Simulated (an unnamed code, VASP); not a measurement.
# GaN: VASP beside the unnamed code

```xyz
2
Lattice="2.6956 0.0000 0.0000 0.0000 2.6956 0.0000 0.0000 0.0000 2.6956" Properties=species:S:1:pos:R:3 pbc="T T T"
Ga    0.0000    0.0000    0.0000
N     1.3478    1.3478    1.3478
```

Alike in both runs: task single point; functional r2SCAN; k mesh 6 × 6 × 6; occupations gaussian, width 0.2 eV; no spin polarisation.

```csv
,VASP,unnamed code
version,VASP 6.6.1,unnamed code
potentials or method,"VASP PAW PBE potentials, release 64 (Ga_d, N)",plane waves
plane-wave cutoff (eV),660,500
valence electrons in the cell,18,18
```

|  | VASP | unnamed code | unnamed code less VASP |
| --- | --- | --- | --- |
| pressure (GPa) | 1.1 | 0.5 | -0.69 |

VASP's potentials were made for PBE, not for r2SCAN. The functional is the same, so the differences come from potentials, cutoffs and numerics.

The k mesh is coarse, so the values compare programs but aren't converged.

Time and hardware:

|  | VASP | unnamed code |
| --- | --- | --- |
| wall time | not given | 3.5 s |
| run on | 1 core | 4 threads |
| processor | Intel Xeon 8259CL | not recorded |
| launch command | `mpirun -np 1 vasp_std > vasp.out` | `dft run input.yaml --threads 4 --pin off --max-ram 3686MiB --backend cpu --events-out ev --progress --plain --runs-dir out` |

Each run was timed once on a host shared with other jobs, which can slow it. A run may also have computed things that aren't shown. The unnamed code was a development build.
